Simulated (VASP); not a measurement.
NbTeN:

```
Nb Te N
1.0
     3.58427    0.00000    0.00000
     0.00000    3.58427    0.00000
     0.00000    0.00000    9.54610
Nb Te N
2 2 2
Direct
  0.50000 0.00000 0.11438
  0.00000 0.50000 0.88562
  0.50000 0.00000 0.69863
  0.00000 0.50000 0.30137
  0.50000 0.50000 0.00000
  0.00000 0.00000 0.00000
```

Base run:

```yaml
Program: VASP 6.6.1
Functional: r2SCAN
Potentials_or_basis: VASP PAW PBE potentials, release 64 (Nb_sv, Te, N)
Cutoff: 660 eV
k_mesh: 4 × 4 × 2, shifted
Occupations: gaussian, width 0.01 eV
Spin: no spin polarisation
```

Its results: band gap on the k mesh 0.36 eV (least direct gap 0.57 eV); pressure -2.6 GPa; largest force 0.202 eV/Å.

Problem. The run is repeated on the same cell with these changes: functional from r2SCAN to BLYP; cutoff from 660 eV to 600 eV. What comes out?

Solution. Band gap on the k mesh 0.19 eV (least direct gap 0.41 eV); pressure 4.2 GPa; largest force 0.361 eV/Å.

Caveats: semilocal functionals underestimate gaps, and a narrow one can read as zero; the PAW data sets were made with another functional, which shifts forces and pressure a little; spin-orbit coupling is left out, which moves the levels of the heavy elements; a shifted mesh leaves out Γ, where band edges can lie; the cell stands under pressure (at least some runs); this functional lacks dispersion, which binds layers or chains, so the pressure and a relaxed spacing across them are unreliable (at least some runs).

A k mesh can miss the band edges.

Wall time of the runs with 6 atoms in the input: BLYP single point, 98 s; r2SCAN single point, 1.9 min. They ran on one MPI rank of Intel Xeon (Emerald Rapids). Launch command: `mpirun -np 1 vasp_std > vasp.out`. The times give a sense of scale, and aren't a controlled comparison. The hosts were shared with other jobs, which can slow a run.
